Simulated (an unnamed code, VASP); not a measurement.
SnSe in VASP and in the unnamed code

```
Se Sn
1.0
    11.25433    0.00000    0.00000
     0.00000    4.14341    0.00000
     0.00000    0.00000    4.39384
Se Sn
4 4
Cartesian
  9.6281 1.0359 2.1213
  7.2534 3.1076 4.3183
  4.0009 1.0359 0.0756
  1.6263 3.1076 2.2725
  1.3359 1.0359 0.4341
  4.2913 3.1076 2.6310
  6.9631 1.0359 1.7628
  9.9184 3.1076 3.9597
```

Alike in both runs: task single point; functional r2SCAN; k mesh 3 × 6 × 6; occupations methfessel-paxton of order 1, width 0.2563 eV; no spin polarisation.

|  | VASP | unnamed code |
| --- | --- | --- |
| version | VASP 6.6.1 | unnamed code |
| potentials or method | VASP PAW PBE potentials, release 64 (Se, Sn_d) | PAW plane waves |
| plane-wave cutoff (eV) | 520 | 500 |
| valence electrons in the cell | 80 | 120 |

```csv
,VASP,unnamed code,unnamed code less VASP
pressure (GPa),3.5,3.5,-0.04
"traceless stress, the component that is largest in VASP (GPa)",1.46,1.45,-0.009
rms of the force components (eV/Å),0.110,0.104,-0.0061
```

VASP's potentials were made for PBE, not for r2SCAN. Atom by atom the forces differ by 0.010 eV/Å (rms over components). With one functional, cell and mesh, what is left measures potentials, basis and numerics. VASP's potentials hold 80 valence electrons a cell and the unnamed code's 120, so a difference there can come from the potentials and not from the codes. The unnamed code's warnings: smearing energy in gap.
